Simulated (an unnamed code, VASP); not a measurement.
## One calculation of SnO2, two programs

File INCAR:

```
PREC = Accurate
ENCUT = 600
EDIFF = 1E-6
ISMEAR = 0
SIGMA = 0.02
LREAL = F
LASPH = T
NELM = 60
ALGO = Normal
ISIF = 3
LWAVE = F
LCHARG = F
GGA = PE
IBRION = 2
NSW = 100
EDIFFG = -0.01
```

The input KPOINTS:

```
regular mesh
0
Gamma
  6 6 4
```

File POSCAR:

```
SnO2
1.0
    5.4668571426      0.0000000000      0.0000000000
   -2.7334285713      4.7344371644      0.0000000000
    0.0000000000      0.0000000000      6.3691316708
Sn O
3 6
Direct
    0.4419266950      0.0000000000      0.3333333333
    0.0000000000      0.4419266950      0.6666666667
    0.5580733050      0.5580733050      0.0000000000
    0.3903895249      0.3182282144      0.2506312373
    0.6817717856      0.0721613105      0.5839645706
    0.9278386895      0.6096104751      0.9172979040
    0.3182282144      0.3903895249      0.7493687627
    0.0721613105      0.6817717856      0.4160354294
    0.6096104751      0.9278386895      0.0827020960
```

Input for the unnamed code:

```yaml
crystal:
  lattice:
    - [5.4668571426, 0.0, 0.0]
    - [-2.7334285713, 4.7344371644, 0.0]
    - [0.0, 0.0, 6.3691316708]
  atoms:
    - { symbol: Sn, position: [0.441926695, 0.0, 0.3333333333] }
    - { symbol: Sn, position: [0.0, 0.441926695, 0.6666666667] }
    - { symbol: Sn, position: [0.558073305, 0.558073305, 0.0] }
    - { symbol: O, position: [0.3903895249, 0.3182282144, 0.2506312373] }
    - { symbol: O, position: [0.6817717856, 0.0721613105, 0.5839645706] }
    - { symbol: O, position: [0.9278386895, 0.6096104751, 0.917297904] }
    - { symbol: O, position: [0.3182282144, 0.3903895249, 0.7493687627] }
    - { symbol: O, position: [0.0721613105, 0.6817717856, 0.4160354294] }
    - { symbol: O, position: [0.6096104751, 0.9278386895, 0.082702096] }
basis:
  ecutwfc: 420
kpoints:
  mp_grid: { grid: [6, 6, 4] }
hamiltonian:
  xc: pbe
scf:
  occupations: { method: gaussian, width: 0.02 }
output:
  forces: true
  stress: true
  eigenvalues: true
  write_density: true
  write_potential: true
  elf: true
  volumetric_format: npy
relax:
  adjacent_minimum: "off"
  f_tol: 0.01
  max_steps: 80
  cell: { stress_tol: 0.05 }
```

Alike in both runs: task relaxation of cell and atoms; functional PBE; k mesh 6 × 6 × 4; occupations gaussian, width 0.02 eV; no spin polarisation.

|  | VASP | unnamed code |
| --- | --- | --- |
| version | VASP 6.6.1 | unnamed code |
| potentials or method | VASP PAW PBE potentials, release 64 (Sn_d, O) | scalar-relativistic, plane waves, PAW |
| plane-wave cutoff (eV) | 600 | 420 |
| valence electrons in the cell | 78 | 78 |

VASP gave:

```
gap on the k mesh at the Fermi level, each at its own relaxed structure (eV)  : 1.86
relaxed volume (Å³/atom)                                                      : 18.36
relaxed length of the cell vector where the two differ most in proportion (Å) : 6.376
```

Estimate the unnamed code's values.

gap on the k mesh at the Fermi level, each at its own relaxed structure (eV): 1.90; relaxed volume (Å³/atom): 18.38; relaxed length of the cell vector where the two differ most in proportion (Å): 6.379.

Run times:

|  | unnamed code | VASP |
| --- | --- | --- |
| wall time | 25 s | not given |
| run on | 1 thread | 1 core |
| processor | Intel Xeon 6975P-C (Granite Rapids) | Intel Xeon 8259CL |
| launch command | `dft run input.yaml --threads 1 --pin off --max-ram 2560MiB --backend cpu --events-out ev --progress --plain --runs-dir out` | `mpirun -np 1 vasp_std > vasp.out` |

Each time is that of a single run on a host shared with other jobs, which can slow it. The unnamed code's time covers its whole relaxation, of 3 steps. The unnamed code was a development build.
